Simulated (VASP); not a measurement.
The system is Co.

```
Co
1.0
    -2.19998    2.19998    1.20119
     2.19998   -2.19998    1.20119
     2.19998    2.19998   -1.20119
Co
2
Direct
  0.00000 0.00000 0.00000
  0.75000 0.25000 0.50000
```

```yaml
Program: VASP 6.6.1
Task: relaxation of cell and atoms
Functional: PBEsol
Potentials_or_basis: VASP PAW PBE potentials, release 64 (Co)
Cutoff: 600 eV
k_mesh: 15 × 15 × 10
Occupations: fermi-dirac, width 0.1 eV
Spin: no spin polarisation
```

At the start: pressure -14.3 GPa; volume 11.63 Å³/atom.

Task: Where does the relaxation end?

Result: Over 8 steps the energy falls by 50.7 meV/atom and the volume is 10.80 Å³/atom (-7.1 %); space group I4_1/amd (No. 141, to 0.1 Å) before and after.

Step by step:
| step | energy change (eV) | largest force (eV/Å) | pressure (GPa) | volume (Å³) |
| --- | --- | --- | --- | --- |
| 1 | 0.0000 | 0.0001 | -14.31 | 23.25 |
| 2 | 0.0098 | 0.0012 | 22.84 | 19.92 |
| 3 | -0.0951 | 0.0005 | 0.80 | 21.52 |
| 4 | -0.0951 | 0.0005 | 1.23 | 21.49 |
| 5 | -0.1014 | 0.0003 | 0.42 | 21.57 |
| 6 | -0.1014 | 0.0003 | 0.41 | 21.57 |
| 7 | -0.1014 | 0.0002 | -0.47 | 21.65 |
| 8 | -0.1014 | 0.0003 | 0.06 | 21.61 |

Final structure:
```
CELL_PARAMETERS angstrom
-2.11853 2.11849 1.20375
2.11849 -2.11853 1.20375
2.11848 2.11848 -1.20381
ATOMIC_POSITIONS crystal
Co 0.99999 0.00001 0.00000
Co 0.75001 0.24999 0.50000
```

Caveat: the PAW data sets were made with another functional, which shifts forces and pressure a little; the run has no spin polarisation.

Run time: the PBEsol cell relaxation behind this (2 atoms in its input) took 27 min of wall time on one MPI rank of virtual AMD Turin. Command: `mpirun -np 1 vasp_std > vasp.out`. The host was shared, so the time is rough.
